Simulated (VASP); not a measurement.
# TaS2 in VASP: single point with PBEsol+D4

Aim: the single point of TaS2 with PBEsol+D4.

All numbers are computed with VASP 6.6.1; they aren't measurements. Logs are shortened: lines on timing, memory, paths and dates and some standing lists are left out, and cuts for length are marked.

### 1 The cell of the first run

The cell holds a slab with vacuum, 3 atoms: a = 3.268 Å, b = 3.268 Å, c = 24.680 Å, α = 90.00°, β = 90.00°, γ = 120.00°.

### 2 Single point, PBEsol+D4

File INCAR:

```
PREC = Accurate
ENCUT = 400
EDIFF = 1E-6
ISMEAR = 0
SIGMA = 0.04
LREAL = False
LASPH = True
NELM = 120
ALGO = Normal
ISIF = 2
LWAVE = False
LCHARG = False
LDIPOL = True
IDIPOL = 3
DIPOL = 0.5 0.5 0.625
GGA = PS
IVDW = 13
NBANDS = 18
GGA_COMPAT = False
NELMDL = -8
```

File KPOINTS:

```
Automatic mesh
0
Gamma
  12 12 1
```

File POSCAR:

```
TaS2
1.0
    3.2678453115      0.0000000000      0.0000000000
   -1.6339226558      2.8300370554      0.0000000000
    0.0000000000      0.0000000000     24.6800000000
S Ta
2 1
Direct
    0.3333333333      0.6666666667      0.5614795795
    0.3333333333      0.6666666667      0.6883702460
    0.0000000000      0.0000000000      0.6247898969
```

Potentials or basis: VASP PAW PBE potentials, release 64 (S, Ta_pv).

The run is started by

```sh
cat potpaw_PBE.64/S/POTCAR potpaw_PBE.64/Ta_pv/POTCAR > POTCAR
mpirun -np 1 vasp_std > vasp.out
```

OUTCAR:

```text
PREC = Accurate
   ENCUT = 400
   EDIFF = 1E-6
   ISMEAR = 0
   LREAL = False
   LASPH = True
   NELM = 120
   ISIF = 2
   GGA = PS
   IVDW = 13
   NELMDL = -8

 ion  position               nearest neighbor table
   1  0.333  0.667  0.561-   3 2.45   3 2.45   3 2.45
   2  0.333  0.667  0.688-   3 2.45   3 2.45   3 2.45
   3  0.000  0.000  0.625-   1 2.45   1 2.45   1 2.45   2 2.45   2 2.45   2 2.45

  LATTYP: Found a hexagonal cell.
 ALAT       =     3.2678453115
 C/A-ratio  =     7.5523770703

  Lattice vectors:

 A1 = (   3.2678453115,   0.0000000000,   0.0000000000)
 A2 = (  -1.6339226558,   2.8300370554,   0.0000000000)
 A3 = (   0.0000000000,   0.0000000000,  24.6800000000)

Analysis of symmetry for initial positions (statically):
=====================================================================
 Subroutine PRICEL returns:
 Original cell was already a primitive cell.

 Routine SETGRP: Setting up the symmetry group for a
 hexagonal supercell.

 Subroutine GETGRP returns: Found  6 space group operations
 (whereof  6 operations were pure point group operations)
 out of a pool of 24 trial point group operations.

The static configuration has the point symmetry C_3v.

Analysis of symmetry for dynamics (positions and initial velocities):
=====================================================================
 Subroutine PRICEL returns:
 Original cell was already a primitive cell.

 Routine SETGRP: Setting up the symmetry group for a
 hexagonal supercell.

 Subroutine GETGRP returns: Found  6 space group operations
 (whereof  6 operations were pure point group operations)
 out of a pool of 24 trial point group operations.

The dynamic configuration has the point symmetry C_3v.

 Subroutine INISYM returns: Found  6 space group operations
 (whereof  6 operations are pure point group operations),
 and found     1 'primitive' translations

----------------------------------------------------------------------------------------

                                     Primitive cell

  volume of cell :     228.2437

  direct lattice vectors                    reciprocal lattice vectors
     3.267845311  0.000000000  0.000000000     0.306012037  0.176676132  0.000000000
    -1.633922656  2.830037055  0.000000000     0.000000000  0.353352264  0.000000000
     0.000000000  0.000000000 24.680000000     0.000000000  0.000000000  0.040518639

  length of vectors
     3.267845311  3.267845312 24.680000000     0.353352264  0.353352264  0.040518639

  position of ions in fractional coordinates (direct lattice)
     0.333333333  0.666666667  0.561479580
     0.333333333  0.666666667  0.688370246
     0.000000000  0.000000000  0.624789897

  ion indices of the primitive-cell ions
   primitive index   ion index
                 1           1
                 2           2
                 3           3

----------------------------------------------------------------------------------------

 KPOINTS: Automatic mesh

Automatic generation of k-mesh.
 Grid dimensions read from file:
 generate k-points for:   12   12    1

 Generating k-lattice:

  Cartesian coordinates                     Fractional coordinates (reciprocal lattice)
     0.025501003  0.014723011  0.000000000     0.083333333 -0.000000000  0.000000000
     0.000000000  0.029446022  0.000000000     0.000000000  0.083333333  0.000000000
     0.000000000  0.000000000  0.040518639     0.000000000  0.000000000  1.000000000

  Length of vectors
     0.029446022  0.029446022  0.040518639

  Shift w.r.t. Gamma in fractional coordinates (k-lattice)
     0.000000000  0.000000000  0.000000000

 Subroutine IBZKPT returns following result:
 ===========================================

 Found     19 irreducible k-points:

 Following reciprocal coordinates:
            Coordinates               Weight
  0.000000  0.000000  0.000000      1.000000
  0.083333  0.000000  0.000000      6.000000
  0.166667 -0.000000  0.000000      6.000000
  0.250000 -0.000000  0.000000      6.000000
  0.333333 -0.000000  0.000000      6.000000
  0.416667 -0.000000  0.000000      6.000000
[... 11 lines left out ...]
  0.333333  0.250000  0.000000     12.000000
  0.333333  0.333333  0.000000      2.000000
   k-points           NKPTS =     19   k-points in BZ     NKDIM =     19   number of bands    NBANDS=     18
   number of dos      NEDOS =    301   number of ions     NIONS =      3
   total plane-waves  NPLWV =  93312
   dimension x,y,z NGX =    24 NGY =   24 NGZ =  162
   dimension x,y,z NGXF=    48 NGYF=   48 NGZF=  324
   ions per type =               2   1
   NGX,Y,Z   is equivalent  to a cutoff of  12.21, 12.21, 10.91 a.u.
   NGXF,Y,Z  is equivalent  to a cutoff of  24.42, 24.42, 21.82 a.u.
 SYSTEM =  unknown system
   PREC   = accura    normal or accurate (medium, high low for compatibility)
   ISTART =      0    job   : 0-new  1-cont  2-samecut
   ICHARG =      2    charge: 1-file 2-atom 10-const
   ISPIN  =      1    spin polarized calculation?
   LNONCOLLINEAR =      F non collinear calculations
   LSORBIT =      F    spin-orbit coupling
   LASPH  =      T    aspherical Exc in radial PAW
   ENCUT  =  400.0 eV  29.40 Ry    5.42 a.u.   5.33  5.33 40.25*2*pi/ulx,y,z
   NELM   =    120;   NELMIN=  2; NELMDL= -8     # of ELM steps
   EDIFF  = 0.1E-05   stopping-criterion for ELM
   LREAL  =      F    real-space projection
   EDIFFG = 0.1E-04   stopping-criterion for IOM
   NSW    =      0    number of steps for IOM
   IBRION =     -1    ionic relax: 0-MD 1-quasi-New 2-CG
   NFREE  =      0    steps in history (QN), initial steepest desc. (CG)
   ISIF   =      2    stress and relaxation
   ISYM   =      2    0-nonsym 1-usesym 2-fastsym
   POTIM  = 0.5000    time-step for ionic-motion
   TEBEG  =    0.0;   TEEND  =   0.0 temperature during run
   PSTRESS=    0.0 pullay stress
   NELECT =      23.0000    total number of electrons
   NUPDOWN=      -1.0000    fix difference up-down
   EMIN   =  10.00;   EMAX   =-10.00  energy-range for DOS
   EFERMI =   0.00;   METHOD = LEGACY
   ISMEAR =     0;   SIGMA  =   0.04  broadening in eV -4-tet -1-fermi 0-gaus
   EFERMI_NEDOS =   21; number of points for ismear=-14 and -15
   IALGO  =     38    algorithm
   IMIX   =      4    mixing-type and parameters
     AMIX     =   0.40;   BMIX     =  1.00
     AMIX_MAG =   1.60;   BMIX_MAG =  1.00
  volume/ion in A,a.u.               =      76.08       513.42
  Fermi-wavevector in a.u.,A,eV,Ry     =   0.761818  1.439627  7.896366  0.580367
  Thomas-Fermi vector in A             =   1.861142
   LORBIT       =      0    0 simple, 1 ext, 2 COOP (PROOUT), +10 PAW based schemes
   GGA     = PS    functional components
   LHFCALC =     F    Hartree Fock is set to
   AEXX    =    0.0000 exact exchange contribution
   IVDW    =    13    specifies the selected vdW correction
   LEPSILON=     F    determine dielectric tensor
   LRPA    =     F    only Hartree local field effects (RPA)
 non-spin polarized calculation
 Gauss-broadening in eV      SIGMA  =   0.04
  energy-cutoff  :      400.00
  volume of cell :      228.24
 maximum number of plane-waves:      4197
 NGX is ok and might be reduce to    24
   NGX = 11   NGY = 11   NGZ = 81

 dipolmoment           0.000000      0.000000     -0.000001 electrons x Angstroem

 number of electron      23.0000001 magnetization

 dipolmoment           0.000000      0.000000      0.000813 electrons x Angstroem

 Free energy of the ion-electron system (eV)
  ---------------------------------------------------
  ext. energy  EPLUGINS =         0.00000000
  ---------------------------------------------------
  free energy    TOTEN  =       -24.58742542 eV

  energy without entropy =      -24.58610276  energy(sigma->0) =      -24.58676409

 E-fermi :  -3.2895     XC(G=0):  -3.0420

 val. band max:       -3.2953969748   @ k =   0.2500  -0.0000   0.0000
 cond. band min:      -3.1927053382   @ k =   0.3333   0.1667   0.0000
 fundamental gap:      0.1026916366
 Fermi energy:        -3.2894709822

 k-point     1 :       0.0000    0.0000    0.0000
  band No.  band energies     occupation
      1     -37.5981      2.00000
      2     -37.4374      2.00000
      3     -37.4374      2.00000
      4     -17.4244      2.00000
      5     -15.7931      2.00000
      6      -9.0262      2.00000
[... 10 lines left out ...]
     17       1.6649      0.00000
     18       2.4270      0.00000

 k-point     2 :       0.0833    0.0000    0.0000
  band No.  band energies     occupation
      1     -37.5932      2.00000
      2     -37.4632      2.00000
      3     -37.4432      2.00000
      4     -17.3167      2.00000
      5     -15.7602      2.00000
      6      -8.8969      2.00000
[... 10 lines left out ...]
     17       2.1135      0.00000
     18       2.5606      0.00000

 k-point     3 :       0.1667   -0.0000    0.0000
  band No.  band energies     occupation
      1     -37.5798      2.00000
      2     -37.5330      2.00000
      3     -37.4592      2.00000
      4     -17.0118      2.00000
      5     -15.6673      2.00000
      6      -8.5467      2.00000
[... 10 lines left out ...]
     17       2.7865      0.00000
     18       2.9420      0.00000

 k-point     4 :       0.2500   -0.0000    0.0000
  band No.  band energies     occupation
      1     -37.6268      2.00000
      2     -37.5615      2.00000
      3     -37.4808      2.00000
      4     -16.5643      2.00000
      5     -15.5318      2.00000
      6      -8.1855      2.00000
[... 270 lines left out ...]
      4     -15.5161      2.00000
      5     -15.1994      2.00000
      6      -8.4001      2.00000
[... 10 lines left out ...]
     17       4.0262      0.00000
     18       4.9917      0.00000

 k-point    18 :       0.3333    0.2500    0.0000
  band No.  band energies     occupation
      1     -37.7459      2.00000
      2     -37.6319      2.00000
      3     -37.5179      2.00000
      4     -15.2945      2.00000
      5     -15.1241      2.00000
      6      -8.3592      2.00000
[... 10 lines left out ...]
     17       3.5779      0.00000
     18       4.8290      0.00000

 k-point    19 :       0.3333    0.3333    0.0000
  band No.  band energies     occupation
      1     -37.7181      2.00000
      2     -37.6752      2.00000
      3     -37.5154      2.00000
      4     -15.2140      2.00000
      5     -15.0917      2.00000
      6      -8.3912      2.00000
[... 10 lines left out ...]
     17       3.8852      0.00000
     18       4.2015      0.00000

------------------------ aborting loop because EDIFF is reached ----------------------------------------

 vacuum level on the upper side and lower side of the slab       (xc-potential included)         0.000        -0.015

  DFT-D4 for vdW energy calculation

  Edisp (eV):   -0.37370

  FORCE on cell =-STRESS in cart. coord.  units (eV):
  Direction    XX          YY          ZZ          XY          YZ          ZX
  --------------------------------------------------------------------------------------
  -------------------------------------------------------------------------------------
  Total       0.55053     0.55053    -0.00577    -0.00000     0.00000    -0.00000
  in kB       3.86452     3.86452    -0.04047    -0.00000     0.00000    -0.00000
  external pressure =        2.56 kB  Pullay stress =        0.00 kB

 VOLUME and BASIS-vectors are now :
 -----------------------------------------------------------------------------
  energy-cutoff  :      400.00
  volume of cell :      228.24
      direct lattice vectors                 reciprocal lattice vectors
     3.267845311  0.000000000  0.000000000     0.306012037  0.176676132  0.000000000
    -1.633922656  2.830037055  0.000000000     0.000000000  0.353352264  0.000000000
     0.000000000  0.000000000 24.680000000     0.000000000  0.000000000  0.040518639

 POSITION                                       TOTAL-FORCE (eV/Angst)
 -----------------------------------------------------------------------------------
     -0.00000      1.88669     13.85732         0.000000      0.000000     -0.045875
     -0.00000      1.88669     16.98898        -0.000000      0.000000     -0.036117
      0.00000      0.00000     15.41981        -0.000000      0.000000      0.081992
 -----------------------------------------------------------------------------------
    total drift:                                0.000000     -0.000000     -0.000157

  FREE ENERGIE OF THE ION-ELECTRON SYSTEM (eV)
  ---------------------------------------------------
  free  energy   TOTEN  =       -24.9611264694 eV

  energy  without entropy=      -24.9598038159  energy(sigma->0) =      -24.96046514

 vacuum level on the upper side and lower side of the slab         2.656         2.641
```

It took 3.2 min on 1 thread of Intel Xeon 8259CL, shared host; peak memory 0.3 GiB.

What came out:

- Free energy: -24.9611 eV
- Largest force: 0.082 eV/Å
- Band gap on the k mesh: zero (an odd number of electrons rules out a gap without spin polarisation)
- Dispersion energy per atom: -0.125 eV

Forces in eV/Å, atoms in the order of the input:
```
S    0.000  0.000 -0.046
S    0.000  0.000 -0.036
Ta   0.000  0.000  0.082
```

Levels at points of the mesh, in eV from the Fermi level:
| k point | band 7 | band 8 | band 9 | band 10 | band 11 | band 12 | band 13 | band 14 | band 15 | band 16 |
| --- | --- | --- | --- | --- | --- | --- | --- | --- | --- | --- |
| (0.00, 0.00, 0.00) | -2.31 | -2.31 | -1.61 | -1.11 | -1.11 | 0.95 | 3.49 | 3.49 | 3.56 | 3.56 |
| (0.50, 0.00, 0.00) | -4.52 | -3.85 | -2.84 | -1.59 | -1.05 | -0.27 | 3.96 | 4.32 | 4.60 | 5.54 |

Caveat: the PAW data sets were made with another functional, which shifts forces and pressure a little; spin-orbit coupling is left out, which moves the levels of the heavy elements.
